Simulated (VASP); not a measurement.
# HgTe (Coloradoite) in VASP: settings compared, part 2 of 2

VASP 6.6.1. The steps go on from the part before.

### Step 3. Relaxation of cell and atoms, revPBE+D4

Contents of INCAR:

```
SYSTEM = HgTe
PREC = Accurate
ENCUT = 600
EDIFF = 1E-6
ISMEAR = -1
SIGMA = 0.05
LREAL = .FALSE.
LASPH = .TRUE.
NELM = 60
ALGO = Normal
ISIF = 3
LWAVE = .FALSE.
LCHARG = .FALSE.
GGA = RE
IVDW = 13
IBRION = 2
NSW = 80
EDIFFG = -0.01
```

Contents of KPOINTS:

```
Automatic mesh
0
G
  7 7 7
  0 0 0
```

Contents of POSCAR:

```
HgTe
1.0
    0.0000000000      3.2145000000      3.2145000000
    3.2145000000      0.0000000000      3.2145000000
    3.2145000000      3.2145000000      0.0000000000
Hg Te
1 1
Direct
    0.0000000000      0.0000000000      0.0000000000
    0.7500000000      0.7500000000      0.7500000000
```

Potentials or basis: VASP PAW PBE potentials, release 64 (Hg, Te).

The run is started by

```
> cat potpaw_PBE.64/Hg/POTCAR potpaw_PBE.64/Te/POTCAR > POTCAR
> mpirun -np 1 vasp_std > vasp.out
```

Run time: 47 s. Hardware: 1 thread of Intel Xeon Platinum 8259CL at 2.50GHz (Skylake/Cascade Lake), shared host; peak memory 0.23 GiB.

It converged, with:

```yaml
Free_energy: -4.1375 eV
Relaxed_volume: 35.02 Å³/atom
Relaxed_cell: a = 4.627 Å, b = 4.627 Å, c = 4.627 Å, α = 60.00°, β = 60.00°, γ = 60.00°
Space_group_after_relaxing_to_0.05_Å: F-43m (No. 216)
Energy_gained_by_relaxing: 12.8 meV/atom
Ionic_steps: 3
Pressure_after_relaxing: 0.0 GPa
Band_gap_on_the_k_mesh: zero (filled and empty bands touch)
Dispersion_energy_per_atom: -0.581 eV
```

Step by step:
| step | energy change (eV) | largest force (eV/Å) | pressure (GPa) | volume (Å³) |
| --- | --- | --- | --- | --- |
| 1 | 0.0000 | 0.0000 | 2.39 | 66.43 |
| 2 | -0.0229 | 0.0000 | -0.67 | 71.30 |
| 3 | -0.0256 | 0.0000 | 0.00 | 70.04 |

Final structure:
```
Hg Te
1.0
     0.00000    3.27175    3.27175
     3.27175    0.00000    3.27175
     3.27175    3.27175    0.00000
Hg Te
1 1
Direct
  0.00000 0.00000 0.00000
  0.75000 0.75000 0.75000
```

Levels at points of the mesh, in eV from the Fermi level:
```tsv
k point	band 7	band 8	band 9	band 10	band 11	band 12
(0.00, 0.00, 0.00)	-0.78	-0.04	-0.04	-0.04	4.29	4.29
```

Caveat: the PAW data sets were made with another functional, which shifts forces and pressure a little; spin-orbit coupling is left out, which moves the levels of the heavy elements; pairwise dispersion overbinds metals, which lowers pressure and volume. Zero-point motion and thermal expansion aren't in these numbers.

### Step 4. Single point, PBE (atoms moved at random)

Contents of INCAR:

```
SYSTEM = HgTe
PREC = Accurate ; ENCUT = 520
EDIFF = 1E-7 ; ISMEAR = -1
SIGMA = 0.05 ; LREAL = .FALSE.
LASPH = .TRUE. ; NELM = 80
ALGO = Normal ; ISIF = 2
LWAVE = .FALSE. ; LCHARG = .FALSE.
GGA = PE ; NBANDS = 16
```

Contents of KPOINTS:

```
regular mesh
0
G
  7 7 7
  0 0 0
```

Contents of POSCAR:

```
HgTe
1.0
    0.0000000000      3.2145000000      3.2145000000
    3.2145000000      0.0000000000      3.2145000000
    3.2145000000      3.2145000000      0.0000000000
Hg Te
1 1
Direct
   -0.0026330000      0.0031470000     -0.0044180000
    0.7487260000      0.7522630000      0.7492080000
```

The run is started by

```
> cat potpaw_PBE.64/Hg/POTCAR potpaw_PBE.64/Te/POTCAR > POTCAR
> mpirun -np 1 vasp_std > vasp.out
```

Wall time 1.7 min (1 thread of AMD EPYC 9R45 (Zen 5), shared host); peak memory 0.31 GiB.

Results (log left out):

* Free energy: -3.5510 eV
* Pressure: 4.6 GPa
* Largest force: 0.081 eV/Å

Forces in eV/Å, atoms in the order of the input:
```
Hg   0.039  0.070  0.009
Te  -0.039 -0.070 -0.009
```

Stress tensor (GPa, compression positive):
```
4.65 0.03 0.28
0.03 4.65 0.15
0.28 0.15 4.65
```

Levels at points of the mesh, in eV from the Fermi level:
```csv
k point,band 5,band 6,band 7,band 8,band 9,band 10,band 11,band 12,band 13,band 14
"(0.00, 0.00, 0.00)",-6.95,-6.95,-0.73,-0.05,-0.04,-0.03,4.14,4.16,4.17,6.43
```

Caveat: the cell differs from its parent crystal (atoms moved at random); spin-orbit coupling is left out, which moves the levels of the heavy elements.

### Step 5. Single point, PBE

Contents of INCAR:

```
SYSTEM = HgTe
PREC     = Accurate       ! precision mode
ENCUT    = 520            ! plane-wave cutoff, eV
EDIFF    = 1E-6           ! SCF threshold, eV
ISMEAR   = -1             ! smearing method
SIGMA    = 0.05           ! smearing width, eV
LREAL    = .FALSE.        ! projectors in reciprocal space
LASPH    = .TRUE.         ! aspherical terms in the spheres
NELM     = 80             ! most SCF steps
ALGO     = Normal         ! electronic algorithm
ISIF     = 2              ! what is computed and relaxed
LWAVE    = .FALSE.        ! write WAVECAR
LCHARG   = .FALSE.        ! write CHGCAR
GGA      = PE             ! functional
NBANDS   = 16             ! bands
```

Contents of KPOINTS:

```
regular mesh
0
G
  3 3 3
  0 0 0
```

Contents of POSCAR:

```
HgTe
1.0
    0.0000000000      3.2145000000      3.2145000000
    3.2145000000      0.0000000000      3.2145000000
    3.2145000000      3.2145000000      0.0000000000
Hg Te
1 1
Direct
    0.0000000000      0.0000000000      0.0000000000
    0.7500000000      0.7500000000      0.7500000000
```

The run is started by

```
> cat potpaw_PBE.64/Hg/POTCAR potpaw_PBE.64/Te/POTCAR > POTCAR
> mpirun -np 1 vasp_std > vasp.out
```

It took 7.3 s on 1 thread of Intel Xeon 6975P-C (Granite Rapids), shared host; peak memory 0.19 GiB.

The run converged. Its results:

- Free energy: -3.2318 eV
- Pressure: 6.1 GPa
- Band gap on the k mesh: zero (filled and empty bands touch)

Levels at points of the mesh, in eV from the Fermi level:
| k point | band 5 | band 6 | band 7 | band 8 | band 9 | band 10 | band 11 | band 12 | band 13 | band 14 |
| --- | --- | --- | --- | --- | --- | --- | --- | --- | --- | --- |
| (0.00, 0.00, 0.00) | -7.01 | -7.01 | -0.75 | -0.03 | -0.03 | -0.03 | 4.12 | 4.12 | 4.12 | 6.44 |

Caveat: the k points lie up to 0.56 Å⁻¹ apart; spin-orbit coupling is left out, which moves the levels of the heavy elements.

### Step 6. Single point, LDA

This run uses another cell than the first one, of 31.22 Å³/atom, 0.940 times its volume.

Contents of INCAR:

```
SYSTEM = HgTe
ALGO = Normal
EDIFF = 1E-6
ENCUT = 520
ISIF = 2
ISMEAR = -1
LASPH = .TRUE.
LCHARG = .FALSE.
LREAL = .FALSE.
LWAVE = .FALSE.
NBANDS = 16
NELM = 100
PREC = Accurate
SIGMA = 0.05
```

Contents of KPOINTS:

```
k-points
0
G
  7 7 7
  0 0 0
```

Contents of POSCAR:

```
HgTe
1.0
    0.0000000000      3.1488795465      3.1488795465
    3.1488795465      0.0000000000      3.1488795465
    3.1488795465      3.1488795465      0.0000000000
Hg Te
1 1
Direct
    0.0000000000      0.0000000000      0.0000000000
    0.7500000000      0.7500000000      0.7500000000
```

Potentials or basis: VASP PAW LDA potentials, release 64 (Hg, Te).

The run is started by

```
> cat potpaw_LDA.64/Hg/POTCAR potpaw_LDA.64/Te/POTCAR > POTCAR
> mpirun -np 1 vasp_std > vasp.out
```

OUTCAR:

```text
SYSTEM = HgTe
   EDIFF = 1E-6
   ENCUT = 520
   ISIF = 2
   ISMEAR = -1
   LASPH = .TRUE.
   LREAL = .FALSE.
   NELM = 100
   PREC = Accurate

 ion  position               nearest neighbor table
   1  0.000  0.000  0.000-   2 2.73   2 2.73   2 2.73   2 2.73
   2  0.750  0.750  0.750-   1 2.73   1 2.73   1 2.73   1 2.73

  LATTYP: Found a face centered cubic cell.
 ALAT       =     6.2977590930

  Lattice vectors:

 A1 = (   0.0000000000,   3.1488795465,   3.1488795465)
 A2 = (   3.1488795465,   0.0000000000,   3.1488795465)
 A3 = (   3.1488795465,   3.1488795465,   0.0000000000)

[... 557 lines left out ...]

  FORCE on cell =-STRESS in cart. coord.  units (eV):
  Direction    XX          YY          ZZ          XY          YZ          ZX
  --------------------------------------------------------------------------------------
  -------------------------------------------------------------------------------------
  Total        1.5623462      1.5623462      1.5623462      0.0000000      0.0000000      0.0000000
  in kB       40.0857227     40.0857227     40.0857227      0.0000000      0.0000000      0.0000000
  external PRESSURE =      40.0857227 kB  Pullay stress =       0.0000000 kB

 VOLUME and BASIS-vectors are now :
 -----------------------------------------------------------------------------
  energy-cutoff  :      520.00
  volume of cell :       62.45
      direct lattice vectors                 reciprocal lattice vectors
     0.000000000  3.148879546  3.148879546    -0.158786639  0.158786639  0.158786639
     3.148879546  0.000000000  3.148879546     0.158786639 -0.158786639  0.158786639
     3.148879546  3.148879546  0.000000000     0.158786639  0.158786639 -0.158786639

 POSITION                                       TOTAL-FORCE (eV/Angst)
 -----------------------------------------------------------------------------------
      0.00000      0.00000      0.00000         0.000000     -0.000000      0.000000
      4.72332      4.72332      4.72332        -0.000000      0.000000     -0.000000
 -----------------------------------------------------------------------------------
    total drift:                                0.000000      0.000000      0.000000

  FREE ENERGIE OF THE ION-ELECTRON SYSTEM (eV)
  ---------------------------------------------------
  free  energy   TOTEN  =        -4.9783711363 eV

  energy  without entropy=       -4.9777420445  energy(sigma->0) =       -4.97805659
```

It took 13 s on 1 thread of Intel Xeon 6975P-C (Granite Rapids), shared host; peak memory 0.18 GiB.

What came out:

| Quantity | Value |
| --- | --- |
| Free energy | -4.9784 eV |
| Pressure | 4.0 GPa |
| Band gap on the k mesh | zero (filled and empty bands touch) |

Levels at points of the mesh, in eV from the Fermi level:
```tsv
k point	band 7	band 8	band 9	band 10	band 11	band 12
(0.00, 0.00, 0.00)	-0.71	-0.04	-0.04	-0.04	3.97	3.97
```

Caveat: spin-orbit coupling is left out, which moves the levels of the heavy elements.

### Step 7. Summary

| task | level | potentials or basis | cell | k mesh | cutoff (eV) | gap on the mesh (eV) | pressure (GPa) | relaxed volume (Å³/atom) |
| --- | --- | --- | --- | --- | --- | --- | --- | --- |
| relaxation of cell and atoms | PBE+D3(BJ) | VASP PAW PBE potentials, release 64 (Hg, Te) | relaxed from a = 4.546 Å, angles 60.0°, 2 atoms | 7 × 7 × 7 | 600 | none | 0.0 | 35.14 |
| relaxation of cell and atoms | revPBE+D4 | VASP PAW PBE potentials, release 64 (Hg, Te) | relaxed from a = 4.546 Å, angles 60.0°, 2 atoms | 7 × 7 × 7 | 600 | none | 0.0 | 35.02 |
| single point | PBE | VASP PAW PBE potentials, release 64 (Hg, Te) | a = 4.546 Å, angles 60.0°, 2 atoms | 7 × 7 × 7 | 520 | - | 4.6 | - |
| single point | PBE | VASP PAW PBE potentials, release 64 (Hg, Te) | a = 4.546 Å, angles 60.0°, 2 atoms | 3 × 3 × 3 | 520 | none | 6.1 | - |
| single point | LDA | VASP PAW LDA potentials, release 64 (Hg, Te) | a = 4.453 Å, angles 60.0°, 2 atoms | 7 × 7 × 7 | 520 | none | 4.0 | - |

Alike in all rows: no spin polarisation; smearing fermi-dirac 0.05 eV.

Caveats: some runs use coarse meshes; spin-orbit coupling is left out, which moves the levels of the heavy elements; pairwise dispersion overbinds metals, which lowers pressure and volume (some runs); the PAW data sets were made with another functional, which shifts forces and pressure a little (some runs).

Absolute energies hang on the potentials; compare differences alone.
